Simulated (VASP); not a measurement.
# PtSe2 in VASP: single point with revPBE+D3(BJ)

Aim: the single point of PtSe2 with revPBE+D3(BJ).

All numbers are computed with VASP 6.6.1; they aren't measurements. Logs are shortened: lines on timing, memory, paths and dates and some standing lists are left out, and cuts for length are marked.

### Step 1. The cell of the first run

The cell holds a slab with vacuum, 3 atoms: a = 3.751 Å, b = 3.751 Å, c = 24.000 Å, α = 90.00°, β = 90.00°, γ = 120.00°.

### Step 2. Single point, revPBE+D3(BJ)

INCAR

```
SYSTEM = PtSe2
  PREC = Accurate
  ENCUT = 400
  EDIFF = 1E-6
  ISMEAR = 0
  SIGMA = 0.04
  LREAL = .FALSE.
  LASPH = .TRUE.
  NELM = 120
  ALGO = Normal
  ISIF = 2
  LWAVE = .FALSE.
  LCHARG = .FALSE.
  LDIPOL = .TRUE.
  IDIPOL = 3
  DIPOL = 0.5 0.5 0.622
  GGA = RE
  IVDW = 12
  NBANDS = 18
  GGA_COMPAT = .FALSE.
  NELMDL = -8
```

KPOINTS

```
Automatic mesh
0
G
  12 12 1
  0 0 0
```

POSCAR

```
PtSe2
1.0
    3.7505367073      0.0000000000      0.0000000000
   -1.8752683536      3.2480600664      0.0000000000
    0.0000000000      0.0000000000     24.0000000000
Se Pt
2 1
Direct
    0.0000000000      0.0000000000      0.5676370393
    0.3333333333      0.6666666667      0.6758612326
    0.6666666667      0.3333333333      0.6214899249
```

Potentials or basis: VASP PAW PBE potentials, release 64 (Se, Pt).

Started as:

```console
$ cat potpaw_PBE.64/Se/POTCAR potpaw_PBE.64/Pt/POTCAR > POTCAR
$ mpirun -np 1 vasp_std > vasp.out
```

OUTCAR:

```text
SYSTEM = PtSe2
   PREC = Accurate
   ENCUT = 400
   EDIFF = 1E-6
   ISMEAR = 0
   LREAL = .FALSE.
   LASPH = .TRUE.
   NELM = 120
   ISIF = 2
   GGA = RE
   IVDW = 12
   NELMDL = -8
 IVDW          = 12

 ion  position               nearest neighbor table
   1  0.000  0.000  0.568-   3 2.52   3 2.52   3 2.52
   2  0.333  0.667  0.676-   3 2.53   3 2.53   3 2.53
   3  0.667  0.333  0.621-   1 2.52   1 2.52   1 2.52   2 2.53   2 2.53   2 2.53

  LATTYP: Found a hexagonal cell.
 ALAT       =     3.7505367073
 C/A-ratio  =     6.3990841506

  Lattice vectors:

 A1 = (   3.7505367073,   0.0000000000,   0.0000000000)
 A2 = (  -1.8752683536,   3.2480600664,   0.0000000000)
 A3 = (   0.0000000000,   0.0000000000,  24.0000000000)

Analysis of symmetry for initial positions (statically):
=====================================================================
 Subroutine PRICEL returns:
 Original cell was already a primitive cell.

 Routine SETGRP: Setting up the symmetry group for a
 hexagonal supercell.

 Subroutine GETGRP returns: Found  6 space group operations
 (whereof  6 operations were pure point group operations)
 out of a pool of 24 trial point group operations.

The static configuration has the point symmetry C_3v.

Analysis of symmetry for dynamics (positions and initial velocities):
=====================================================================
 Subroutine PRICEL returns:
 Original cell was already a primitive cell.

 Routine SETGRP: Setting up the symmetry group for a
 hexagonal supercell.

 Subroutine GETGRP returns: Found  6 space group operations
 (whereof  6 operations were pure point group operations)
 out of a pool of 24 trial point group operations.

The dynamic configuration has the point symmetry C_3v.

 Subroutine INISYM returns: Found  6 space group operations
 (whereof  6 operations are pure point group operations),
 and found     1 'primitive' translations

----------------------------------------------------------------------------------------

                                     Primitive cell

  volume of cell :     292.3672

  direct lattice vectors                    reciprocal lattice vectors
     3.750536707  0.000000000  0.000000000     0.266628506  0.153938040  0.000000000
    -1.875268354  3.248060066  0.000000000     0.000000000  0.307876080  0.000000000
     0.000000000  0.000000000 24.000000000     0.000000000  0.000000000  0.041666667

  length of vectors
     3.750536707  3.750536707 24.000000000     0.307876080  0.307876080  0.041666667
[... 83 lines left out ...]
   ISIF   =      2    stress and relaxation
   ISYM   =      2    0-nonsym 1-usesym 2-fastsym
   POTIM  = 0.5000    time-step for ionic-motion
   TEBEG  =    0.0;   TEEND  =   0.0 temperature during run
   PSTRESS=    0.0 pullay stress
   NELECT =      22.0000    total number of electrons
   NUPDOWN=      -1.0000    fix difference up-down
   EMIN   =  10.00;   EMAX   =-10.00  energy-range for DOS
   EFERMI =   0.00;   METHOD = LEGACY
   ISMEAR =     0;   SIGMA  =   0.04  broadening in eV -4-tet -1-fermi 0-gaus
   EFERMI_NEDOS =   21; number of points for ismear=-14 and -15
   IALGO  =     38    algorithm
   IMIX   =      4    mixing-type and parameters
     AMIX     =   0.40;   BMIX     =  1.00
     AMIX_MAG =   1.60;   BMIX_MAG =  1.00
  volume/ion in A,a.u.               =      97.46       657.66
  Fermi-wavevector in a.u.,A,eV,Ry     =   0.691151  1.306086  6.499359  0.477689
  Thomas-Fermi vector in A             =   1.772721
   LORBIT       =      0    0 simple, 1 ext, 2 COOP (PROOUT), +10 PAW based schemes
   GGA     = RE    functional components
   LHFCALC =     F    Hartree Fock is set to
   AEXX    =    0.0000 exact exchange contribution
   IVDW    =    12    specifies the selected vdW correction
   LEPSILON=     F    determine dielectric tensor
   LRPA    =     F    only Hartree local field effects (RPA)
 non-spin polarized calculation
 Gauss-broadening in eV      SIGMA  =   0.04
  energy-cutoff  :      400.00
  volume of cell :      292.37
 maximum number of plane-waves:      5364
   NGX = 13   NGY = 13   NGZ = 79

 dipolmoment           0.000000      0.000000      0.000017 electrons x Angstroem

 number of electron      21.9999999 magnetization

 dipolmoment           0.000000      0.000000     -0.000000 electrons x Angstroem

 Free energy of the ion-electron system (eV)
  ---------------------------------------------------
  ext. energy  EPLUGINS =         0.00000000
  ---------------------------------------------------
  free energy    TOTEN  =       -13.27200822 eV

  energy without entropy =      -13.27200822  energy(sigma->0) =      -13.27200822

 E-fermi :  -3.1755     XC(G=0):  -2.8553

 val. band max:       -3.3509262110   @ k =   0.1667   0.1667   0.0000
 cond. band min:      -1.9146478529   @ k =   0.2500   0.0000   0.0000
 fundamental gap:      1.4362783581
 Fermi energy:        -3.1755286320

 k-point     1 :       0.0000    0.0000    0.0000
  band No.  band energies     occupation
      1     -17.2596      2.00000
      2     -15.4513      2.00000
      3      -8.3912      2.00000
      4      -8.3912      2.00000
      5      -8.3059      2.00000
      6      -6.1376      2.00000
[... 376 lines left out ...]
      5      -8.1095      2.00000
      6      -6.7235      2.00000
[... 10 lines left out ...]
     17       5.4959      0.00000
     18       5.5805      0.00000

------------------------ aborting loop because EDIFF is reached ----------------------------------------

 vacuum level on the upper side and lower side of the slab       (xc-potential included)        -0.010        -0.009

 Edisp (eV)   -1.76334

 E8    (eV) :    -1.2717

  FORCE on cell =-STRESS in cart. coord.  units (eV):
  Direction    XX          YY          ZZ          XY          YZ          ZX
  --------------------------------------------------------------------------------------
  -------------------------------------------------------------------------------------
  Total      -1.04611    -1.04611     0.17002    -0.00000     0.00000    -0.00000
  in kB      -5.73270    -5.73270     0.93171    -0.00000     0.00000    -0.00000
  external pressure =       -3.51 kB  Pullay stress =        0.00 kB

 VOLUME and BASIS-vectors are now :
 -----------------------------------------------------------------------------
  energy-cutoff  :      400.00
  volume of cell :      292.37
      direct lattice vectors                 reciprocal lattice vectors
     3.750536707  0.000000000  0.000000000     0.266628506  0.153938040  0.000000000
    -1.875268354  3.248060066  0.000000000     0.000000000  0.307876080  0.000000000
     0.000000000  0.000000000 24.000000000     0.000000000  0.000000000  0.041666667

 POSITION                                       TOTAL-FORCE (eV/Angst)
 -----------------------------------------------------------------------------------
      0.00000      0.00000     13.62329        -0.000000      0.000000     -0.127534
     -0.00000      2.16537     16.22067         0.000000      0.000000      0.026053
      1.87527      1.08269     14.91576         0.000000      0.000000      0.101481
 -----------------------------------------------------------------------------------
    total drift:                               -0.000000     -0.000000      0.000505

  FREE ENERGIE OF THE ION-ELECTRON SYSTEM (eV)
  ---------------------------------------------------
  free  energy   TOTEN  =       -15.0353482009 eV

  energy  without entropy=      -15.0353482009  energy(sigma->0) =      -15.03534820

 vacuum level on the upper side and lower side of the slab         2.298         2.299
```

OSZICAR:

```text
N       E                     dE             d eps       ncg     rms          rms(c)
DAV:   1     0.151034643405E+03    0.15103E+03   -0.62376E+03   684   0.710E+02
DAV:   2     0.174492427412E+01   -0.14929E+03   -0.14011E+03  1020   0.151E+02
DAV:   3    -0.138027902789E+02   -0.15548E+02   -0.15451E+02   822   0.594E+01
DAV:   4    -0.140627656851E+02   -0.25998E+00   -0.25967E+00   920   0.887E+00
DAV:   5    -0.140668339232E+02   -0.40682E-02   -0.40672E-02   948   0.105E+00
DAV:   6    -0.140669532370E+02   -0.11931E-03   -0.11931E-03   966   0.166E-01
DAV:   7    -0.140669576128E+02   -0.43758E-05   -0.43754E-05   932   0.273E-02
DAV:   8    -0.140669578006E+02   -0.18778E-06   -0.18780E-06   826   0.471E-03    0.119E+01
DAV:   9    -0.134678628516E+02    0.59909E+00   -0.45605E+00   756   0.187E+01    0.684E+00
DAV:  10    -0.133168875098E+02    0.15098E+00   -0.13046E+00   748   0.105E+01    0.316E+00
DAV:  11    -0.132747415212E+02    0.42146E-01   -0.98461E-02   864   0.288E+00    0.685E-01
DAV:  12    -0.132717462664E+02    0.29953E-02   -0.24857E-02   812   0.125E+00    0.203E-01
DAV:  13    -0.132719120993E+02   -0.16583E-03   -0.15185E-03   820   0.248E-01    0.174E-01
DAV:  14    -0.132720706088E+02   -0.15851E-03   -0.21266E-04   828   0.894E-02    0.956E-02
DAV:  15    -0.132720507488E+02    0.19860E-04   -0.36379E-04   858   0.111E-01    0.456E-02
DAV:  16    -0.132720390420E+02    0.11707E-04   -0.41694E-05   912   0.398E-02    0.395E-02
DAV:  17    -0.132720270266E+02    0.12015E-04   -0.79531E-06   838   0.127E-02    0.274E-02
DAV:  18    -0.132720074465E+02    0.19580E-04   -0.53488E-05   838   0.311E-02    0.153E-02
DAV:  19    -0.132720082165E+02   -0.77002E-06   -0.35742E-06   800   0.129E-02
   1 F= -.15035348E+02 E0= -.15035348E+02  d E =-.456700E-11
```

stdout:

```text
POSCAR found type information on POSCAR SePt
 POSCAR found :  2 types and       3 ions
 scaLAPACK will be used
 -----------------------------------------------------------------------------
|                                                                             |
|                                                                             |
|     You enforced a specific xc type in the INCAR file but a different       |
|     I HOPE YOU KNOW WHAT YOU ARE DOING!                                     |
|                                                                             |
 -----------------------------------------------------------------------------

 LDA part: xc-table for (Slater+PW92), standard interpolation
 POSCAR, INCAR and KPOINTS ok, starting setup
 FFT: planning ... GRIDC
 FFT: planning ... GRID_SOFT
 FFT: planning ... GRID
 WAVECAR not read
 entering main loop
```

Run time: 73 s. Hardware: 1 thread of Intel Xeon 8481C, shared host; peak memory 0.31 GiB.

What came out:

| Quantity | Value |
| --- | --- |
| Free energy | -15.0353 eV |
| Largest force | 0.128 eV/Å |
| Band gap on the k mesh | 1.44 eV (least direct gap 1.59 eV) |
| Dispersion energy per atom | -0.588 eV |

Forces on the atoms (eV/Å):
```
Se   0.000  0.000 -0.128
Se   0.000  0.000  0.026
Pt   0.000  0.000  0.101
```

Caveat: the PAW data sets were made with another functional, which shifts forces and pressure a little; spin-orbit coupling is left out, which moves the levels of the heavy elements.
